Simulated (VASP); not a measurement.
# As (Cmce) in VASP: settings compared

Aim: see how the results for As move with the level of theory and the settings. Levels: PBE, LDA. Tasks: single point.

Program: VASP 6.6.1. These are calculated values, not measurements. Logs are shortened: lines on timing, memory, paths and dates and some standing lists are left out, and cuts for length are marked.

### Step 1. The cell of the first run

It takes space group Cmce (No. 64, orthorhombic). The conventional cell has a = 3.626 Å, b = 10.926 Å, c = 4.440 Å, α = 90.00°, β = 90.00°, γ = 90.00°. As (site symmetry m) has 5 As at 2.46 to 3.30 Å within 3.3 Å.

### Step 2. Single point, PBE

Contents of INCAR:

```
ALGO = Normal
EDIFF = 1E-6
ENCUT = 510
GGA = PE
GGA_COMPAT = False
ISIF = 2
ISMEAR = -1
LASPH = True
LCHARG = False
LREAL = False
LWAVE = False
NBANDS = 38
NELM = 120
PREC = Accurate
SIGMA = 0.05
```

Contents of KPOINTS:

```
k-points
0
Gamma
  8 8 6
```

Contents of POSCAR:

```
As
1.0
    1.8127513088     -5.4630861361      0.0000000000
    1.8127513088      5.4630861361      0.0000000000
    0.0000000000      0.0000000000      4.4399990961
As
4
Direct
    0.3900000000      0.6100000000      0.5600000000
    0.8900000000      0.1100000000      0.9400000000
    0.6100000000      0.3900000000      0.4400000000
    0.1100000000      0.8900000000      0.0600000000
```

Potentials or basis: VASP PAW PBE potentials, release 64 (As_d).

On the command line:

```sh
cat potpaw_PBE.64/As_d/POTCAR > POTCAR
mpirun -np 1 vasp_std > vasp.out
```

OUTCAR:

```text
EDIFF = 1E-6
   ENCUT = 510
   GGA = PE
   ISIF = 2
   ISMEAR = -1
   LASPH = True
   LREAL = False
   NELM = 120
   PREC = Accurate

 ion  position               nearest neighbor table
   1  0.390  0.610  0.560-   3 2.46   2 2.48   2 2.48
   2  0.890  0.110  0.940-   4 2.46   1 2.48   1 2.48
   3  0.610  0.390  0.440-   1 2.46   4 2.48   4 2.48
   4  0.110  0.890  0.060-   2 2.46   3 2.48   3 2.48

  LATTYP: Found a base centered orthorhombic cell.
 ALAT       =     3.6255026176
 B/A-ratio  =     3.0136986301
 C/A-ratio  =     1.2246575343

  Lattice vectors:

 A1 = (   1.8127513088,  -5.4630861361,   0.0000000000)
 A2 = (   1.8127513088,   5.4630861361,   0.0000000000)
 A3 = (   0.0000000000,   0.0000000000,   4.4399990961)

Analysis of symmetry for initial positions (statically):
=====================================================================
 Subroutine PRICEL returns:
 Original cell was already a primitive cell.

 Routine SETGRP: Setting up the symmetry group for a
 base centered orthorhombic supercell.

 Subroutine GETGRP returns: Found  8 space group operations
 (whereof  4 operations were pure point group operations)
 out of a pool of  8 trial point group operations.

The static configuration has the point symmetry C_2h.
 The point group associated with its full space group is D_2h.

Analysis of symmetry for dynamics (positions and initial velocities):
=====================================================================
 Subroutine PRICEL returns:
 Original cell was already a primitive cell.

 Routine SETGRP: Setting up the symmetry group for a
 base centered orthorhombic supercell.

 Subroutine GETGRP returns: Found  8 space group operations
 (whereof  4 operations were pure point group operations)
 out of a pool of  8 trial point group operations.

The dynamic configuration has the point symmetry C_2h.
 The point group associated with its full space group is D_2h.

 Subroutine INISYM returns: Found  8 space group operations
 (whereof  4 operations are pure point group operations),
 and found     1 'primitive' translations

----------------------------------------------------------------------------------------

                                     Primitive cell

  volume of cell :      87.9405

[... 82 lines left out ...]
 SYSTEM =  unknown system
   PREC   = accura    normal or accurate (medium, high low for compatibility)
   ISTART =      0    job   : 0-new  1-cont  2-samecut
   ICHARG =      2    charge: 1-file 2-atom 10-const
   ISPIN  =      1    spin polarized calculation?
   LNONCOLLINEAR =      F non collinear calculations
   LSORBIT =      F    spin-orbit coupling
   LASPH  =      T    aspherical Exc in radial PAW
   ENCUT  =  510.0 eV  37.48 Ry    6.12 a.u.  10.60 10.60  8.18*2*pi/ulx,y,z
   NELM   =    120;   NELMIN=  2; NELMDL= -5     # of ELM steps
   EDIFF  = 0.1E-05   stopping-criterion for ELM
   LREAL  =      F    real-space projection
   EDIFFG = 0.1E-04   stopping-criterion for IOM
   NSW    =      0    number of steps for IOM
   IBRION =     -1    ionic relax: 0-MD 1-quasi-New 2-CG
   NFREE  =      0    steps in history (QN), initial steepest desc. (CG)
   ISIF   =      2    stress and relaxation
   ISYM   =      2    0-nonsym 1-usesym 2-fastsym
   POTIM  = 0.5000    time-step for ionic-motion
   TEBEG  =    0.0;   TEEND  =   0.0 temperature during run
   PSTRESS=    0.0 pullay stress
   NELECT =      60.0000    total number of electrons
   NUPDOWN=      -1.0000    fix difference up-down
   EMIN   =  10.00;   EMAX   =-10.00  energy-range for DOS
   EFERMI =   0.00;   METHOD = LEGACY
   ISMEAR =    -1;   SIGMA  =   0.05  broadening in eV -4-tet -1-fermi 0-gaus
   EFERMI_NEDOS =   21; number of points for ismear=-14 and -15
   IALGO  =     38    algorithm
   IMIX   =      4    mixing-type and parameters
     AMIX     =   0.40;   BMIX     =  1.00
     AMIX_MAG =   1.60;   BMIX_MAG =  1.00
  volume/ion in A,a.u.               =      21.99       148.36
  Fermi-wavevector in a.u.,A,eV,Ry     =   1.441215  2.723502 28.260682  2.077102
  Thomas-Fermi vector in A             =   2.559872
   LORBIT       =      0    0 simple, 1 ext, 2 COOP (PROOUT), +10 PAW based schemes
   GGA     = PE    functional components
   LHFCALC =     F    Hartree Fock is set to
   AEXX    =    0.0000 exact exchange contribution
   IVDW    =     0    specifies the selected vdW correction
   LEPSILON=     F    determine dielectric tensor
   LRPA    =     F    only Hartree local field effects (RPA)
 non-spin polarized calculation
  energy-cutoff  :      510.00
  volume of cell :       87.94
 maximum number of plane-waves:      2347
   NGX = 21   NGY = 21   NGZ = 17

 number of electron      59.9999968 magnetization

 Free energy of the ion-electron system (eV)
  ---------------------------------------------------
  ext. energy  EPLUGINS =         0.00000000
  ---------------------------------------------------
  free energy    TOTEN  =       -18.54564453 eV

  energy without entropy =      -18.54257316  energy(sigma->0) =      -18.54410885

 E-fermi :   3.3903     XC(G=0): -10.5185

 val. band max:        3.3810111094   @ k =   0.5000   0.5000   0.3333
 cond. band min:       3.4179245717   @ k =   0.5000   0.3750   0.0000
 fundamental gap:      0.0369134623
 Fermi energy:         3.3902644127

 k-point     1 :       0.0000    0.0000    0.0000
  band No.  band energies     occupation
      1     -32.6791      2.00000
      2     -32.6763      2.00000
      3     -32.6583      2.00000
      4     -32.6310      2.00000
      5     -32.6234      2.00000
      6     -32.5915      2.00000
[... 973 lines left out ...]
     37       9.6443      0.00000
     38      10.9076      0.00000

 [... further k-points ...]
[... 5 lines left out ...]
  --------------------------------------------------------------------------------------
  -------------------------------------------------------------------------------------
  Total        3.1737737      2.4915062      2.1086424      0.0000000      0.0000000      0.0000000
  in kB       57.8225689     45.3924264     38.4170807      0.0000000      0.0000000      0.0000000
  external PRESSURE =      47.2106920 kB  Pullay stress =       0.0000000 kB

 VOLUME and BASIS-vectors are now :
 -----------------------------------------------------------------------------
  energy-cutoff  :      510.00
  volume of cell :       87.94
      direct lattice vectors                 reciprocal lattice vectors
     1.812751309 -5.463086136  0.000000000     0.275823825 -0.091523360  0.000000000
     1.812751309  5.463086136  0.000000000     0.275823825  0.091523360  0.000000000
     0.000000000  0.000000000  4.439999096     0.000000000  0.000000000  0.225225271

 POSITION                                       TOTAL-FORCE (eV/Angst)
 -----------------------------------------------------------------------------------
      1.81275      1.20188      2.48640         0.000000      0.259061     -0.070678
      1.81275     -4.26121      4.17360         0.000000      0.259061      0.070678
      1.81275     -1.20188      1.95360         0.000000     -0.259061      0.070678
      1.81275      4.26121      0.26640         0.000000     -0.259061     -0.070678
 -----------------------------------------------------------------------------------
    total drift:                               -0.000000     -0.000000     -0.000000

  FREE ENERGIE OF THE ION-ELECTRON SYSTEM (eV)
  ---------------------------------------------------
  free  energy   TOTEN  =       -18.5456445277 eV

  energy  without entropy=      -18.5425731626  energy(sigma->0) =      -18.54410885
```

OSZICAR:

```text
N       E                     dE             d eps       ncg     rms          rms(c)
DAV:   1     0.569072857514E+03    0.56907E+03   -0.24943E+04  8532   0.773E+03
DAV:   2     0.845082525133E+02   -0.48456E+03   -0.46708E+03  6384   0.125E+03
DAV:   3    -0.101303299006E+02   -0.94639E+02   -0.91222E+02  6582   0.218E+02
DAV:   4    -0.183686259294E+02   -0.82383E+01   -0.80707E+01  7572   0.720E+01
DAV:   5    -0.186133024159E+02   -0.24468E+00   -0.24441E+00  7050   0.155E+01    0.590E+00
DAV:   6    -0.185698781465E+02    0.43424E-01   -0.66187E-02  8634   0.275E+00    0.348E+00
DAV:   7    -0.185447000795E+02    0.25178E-01   -0.38143E-02 10110   0.180E+00    0.152E-01
DAV:   8    -0.185455130824E+02   -0.81300E-03   -0.64683E-03  7050   0.965E-01    0.719E-02
DAV:   9    -0.185456310587E+02   -0.11798E-03   -0.24066E-04  8170   0.142E-01    0.189E-02
DAV:  10    -0.185456426281E+02   -0.11569E-04   -0.27173E-05  7834   0.629E-02    0.617E-03
DAV:  11    -0.185456443318E+02   -0.17037E-05   -0.45449E-06  5616   0.148E-02    0.221E-03
DAV:  12    -0.185456445277E+02   -0.19592E-06   -0.35781E-07  4146   0.745E-03
   1 F= -.18545645E+02 E0= -.18544109E+02  d E =-.307137E-02
```

stdout:

```text
POSCAR found type information on POSCAR As
 POSCAR found :  1 types and       4 ions
 scaLAPACK will be used
 LDA part: xc-table for (Slater+PW92), standard interpolation
 POSCAR, INCAR and KPOINTS ok, starting setup
 FFT: planning ... GRIDC
 FFT: planning ... GRID_SOFT
 FFT: planning ... GRID
 WAVECAR not read
 entering main loop
```

It took 1.9 min on 1 thread of Intel Xeon 6975P-C (Granite Rapids), shared host; peak memory 0.35 GiB.

What came out:

```
Free energy   : -18.5456 eV
Pressure      : 4.7 GPa
Largest force : 0.269 eV/Å
```

Forces in eV/Å, atoms in the order of the input:
```
As   0.000  0.259 -0.071
As   0.000  0.259  0.071
As   0.000 -0.259  0.071
As   0.000 -0.259 -0.071
```

Levels at points of the mesh, in eV from the Fermi level:
| k point | band 28 | band 29 | band 30 | band 31 | band 32 | band 33 |
| --- | --- | --- | --- | --- | --- | --- |
| (0.00, 0.00, 0.00) | -2.30 | -1.90 | -1.08 | 1.97 | 2.04 | 2.54 |
| (0.50, 0.00, 0.00) | -2.56 | -2.40 | -2.40 | 0.85 | 0.85 | 1.05 |
| (0.50, 0.50, 0.00) | -1.71 | -1.28 | -0.36 | 0.15 | 1.94 | 2.46 |
| (0.00, 0.00, 0.50) | -2.02 | -0.60 | -0.60 | 1.09 | 1.09 | 2.10 |
| (0.50, 0.00, 0.50) | -4.74 | -1.86 | -1.86 | 2.00 | 2.00 | 4.71 |
| (0.50, 0.50, 0.50) | -1.91 | -1.10 | -1.10 | 1.49 | 1.49 | 1.86 |

Caveat: the cell stands under pressure.

### Step 3. Single point, LDA

This run uses another cell than the first one, of 22.43 Å³/atom.

Contents of INCAR:

```
PREC = Accurate
ENCUT = 510
EDIFF = 1E-6
ISMEAR = -1
SIGMA = 0.05
LREAL = F
LASPH = T
NELM = 120
ALGO = Normal
ISIF = 2
LWAVE = F
LCHARG = T
GGA = CA
LELF = T
LVHAR = T
NBANDS = 38
GGA_COMPAT = F
```

Contents of KPOINTS:

```
Automatic mesh
0
Gamma
  8 8 6
```

Contents of POSCAR:

```
As
1.0
    1.8250000000     -5.5000000000      0.0000000000
    1.8250000000      5.5000000000      0.0000000000
    0.0000000000      0.0000000000      4.4700000000
As
4
Direct
    0.3900000000      0.6100000000      0.5600000000
    0.8900000000      0.1100000000      0.9400000000
    0.6100000000      0.3900000000      0.4400000000
    0.1100000000      0.8900000000      0.0600000000
```

Potentials or basis: VASP PAW LDA potentials, release 64 (As_d).

On the command line:

```sh
cat potpaw_LDA.64/As_d/POTCAR > POTCAR
mpirun -np 1 vasp_std > vasp.out
```

Wall time 8.9 min (1 thread of AMD EPYC, shared host); peak memory 0.3 GiB.

The run converged. Its results:

| Item | Value |
| --- | --- |
| Free energy | -21.3274 eV |
| Pressure | -1.6 GPa |
| Largest force | 0.164 eV/Å |

Forces on the atoms (eV/Å):
```
As   0.000  0.002  0.164
As   0.000  0.002 -0.164
As   0.000 -0.002 -0.164
As   0.000 -0.002  0.164
```

Stress tensor (GPa, compression positive):
```
-0.84  0.00  0.00
 0.00 -1.50  0.00
 0.00  0.00 -2.57
```

Levels at points of the mesh, in eV from the Fermi level:
```tsv
k point	band 26	band 27	band 28	band 29	band 30	band 31	band 32	band 33	band 34	band 35
(0.00, 0.00, 0.00)	-4.28	-2.98	-2.21	-1.83	-1.03	1.97	2.04	2.52	3.39	4.81
(0.50, 0.00, 0.00)	-3.75	-2.48	-2.48	-2.33	-2.33	0.84	0.84	1.03	1.03	3.21
(0.50, 0.50, 0.00)	-4.40	-3.34	-1.64	-1.22	-0.36	0.15	1.98	2.38	3.02	4.80
(0.00, 0.00, 0.50)	-4.29	-1.93	-1.93	-0.59	-0.59	1.02	1.02	2.08	2.08	4.99
(0.50, 0.00, 0.50)	-5.42	-4.60	-4.60	-1.79	-1.79	1.98	1.98	4.60	4.60	6.35
(0.50, 0.50, 0.50)	-2.05	-1.86	-1.86	-1.09	-1.09	1.47	1.47	1.74	1.74	2.60
```

### Step 4. Single point, LDA

Contents of INCAR:

```
ALGO = Normal
EDIFF = 1E-6
ENCUT = 510
GGA = CA
GGA_COMPAT = F
ISIF = 2
ISMEAR = -1
LASPH = T
LCHARG = F
LREAL = F
LWAVE = F
NBANDS = 38
NELM = 120
PREC = Accurate
SIGMA = 0.05
```

Contents of KPOINTS:

```
k-points
0
Gamma
  8 8 6
```

Contents of POSCAR:

```
As
1.0
    1.8127513088     -5.4630861361      0.0000000000
    1.8127513088      5.4630861361      0.0000000000
    0.0000000000      0.0000000000      4.4399990961
As
4
Direct
    0.3900000000      0.6100000000      0.5600000000
    0.8900000000      0.1100000000      0.9400000000
    0.6100000000      0.3900000000      0.4400000000
    0.1100000000      0.8900000000      0.0600000000
```

On the command line:

```sh
cat potpaw_LDA.64/As_d/POTCAR > POTCAR
mpirun -np 1 vasp_std > vasp.out
```

Run time: 6.1 min. Hardware: 1 thread of Intel Xeon 6975P-C (Granite Rapids), shared host; peak memory 0.32 GiB.

The run converged. Its results:

| Property | Result |
| --- | --- |
| Free energy | -21.3376 eV |
| Pressure | -0.2 GPa |
| Largest force | 0.141 eV/Å |
| Band gap on the k mesh | zero (bands 30 and 31 overlap by 0.02 eV) |

Forces on the atoms (eV/Å):
```
As   0.000  0.127  0.061
As   0.000  0.127 -0.061
As   0.000 -0.127 -0.061
As   0.000 -0.127  0.061
```

Stress tensor (GPa, compression positive):
```
 0.72  0.00  0.00
 0.00 -0.07  0.00
 0.00  0.00 -1.24
```

Levels at points of the mesh, in eV from the Fermi level:
```
           k point  band 28  band 29  band 30  band 31  band 32  band 33
(0.00, 0.00, 0.00)    -2.27    -1.87    -1.05     1.97     2.03     2.53
(0.50, 0.00, 0.00)    -2.52    -2.38    -2.38     0.82     0.82     1.03
(0.50, 0.50, 0.00)    -1.68    -1.24    -0.39     0.17     1.94     2.43
(0.00, 0.00, 0.50)    -1.97    -0.59    -0.59     1.06     1.06     2.09
(0.50, 0.00, 0.50)    -4.71    -1.83    -1.83     1.98     1.98     4.68
(0.50, 0.50, 0.50)    -1.88    -1.10    -1.10     1.47     1.47     1.82
```

### Step 5. Summary

```tsv
level	potentials or basis	cell	pressure (GPa)	largest force (eV/Å)
PBE	VASP PAW PBE potentials, release 64 (As_d)	a = 5.756, b = 5.756, c = 4.440 Å, angles 90.0, 90.0, 143.3°, 4 atoms	4.7	0.27
LDA	VASP PAW LDA potentials, release 64 (As_d)	a = 5.795, b = 5.795, c = 4.470 Å, angles 90.0, 90.0, 143.3°, 4 atoms	-1.6	0.16
LDA	VASP PAW LDA potentials, release 64 (As_d)	a = 5.756, b = 5.756, c = 4.440 Å, angles 90.0, 90.0, 143.3°, 4 atoms	-0.2	0.14
```

Alike in all rows: task single point; no spin polarisation; k mesh 8 × 8 × 6; cutoff (eV) 510; smearing fermi-dirac 0.05 eV.

Caveats: the cell stands under pressure (at least some runs).

Absolute energies hang on the potentials; compare differences alone.
